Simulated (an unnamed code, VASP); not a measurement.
Ge2F3 in VASP and in the unnamed code

```xyz
5
Lattice="2.7185 -4.0896 0.0000 2.7185 4.0896 0.0000 0.0000 0.0000 3.4725" Properties=species:S:1:pos:R:3 pbc="T T T"
Ge    1.3593    2.0448    0.0000
Ge    1.3593   -2.0448    0.0000
F     2.7185   -1.2593    1.7363
F     2.7185    1.2593    1.7363
F     0.0000    0.0000    1.7363
```

Alike in both runs: functional PBE; k mesh 4 × 4 × 6; occupations gaussian, width 0.1 eV; no spin polarisation.

The unnamed code relaxed the structure, and its values are those at the end. VASP's run is a single point on that final structure, the one shown.

```csv
,VASP,unnamed code
version,VASP 6.6.1,unnamed code
potentials or method,"VASP PAW PBE potentials, release 64 (Ge_d, F)","scalar-relativistic, plane waves, PAW"
plane-wave cutoff (eV),520,420
valence electrons in the cell,49,49
```

```tsv
	VASP	unnamed code	unnamed code less VASP
gap on the k mesh at the Fermi level (eV)	none	none	-
pressure (GPa)	-0.1	0.0	+0.11
```

A gap of «none» marks a metal or a gap that the smearing closes.

How long it took:

- unnamed code: 21 s of wall time on 1 thread of an Arm Neoverse V1, started by `dft run input.yaml --threads 1 --pin off --max-ram 2560MiB --backend cpu --events-out ev --progress --plain --runs-dir out`.

Each run was timed once on a shared host, so it is rough. The unnamed code's time covers its whole relaxation, of 5 steps. The unnamed code was a development build. These times show the scale of the cost.
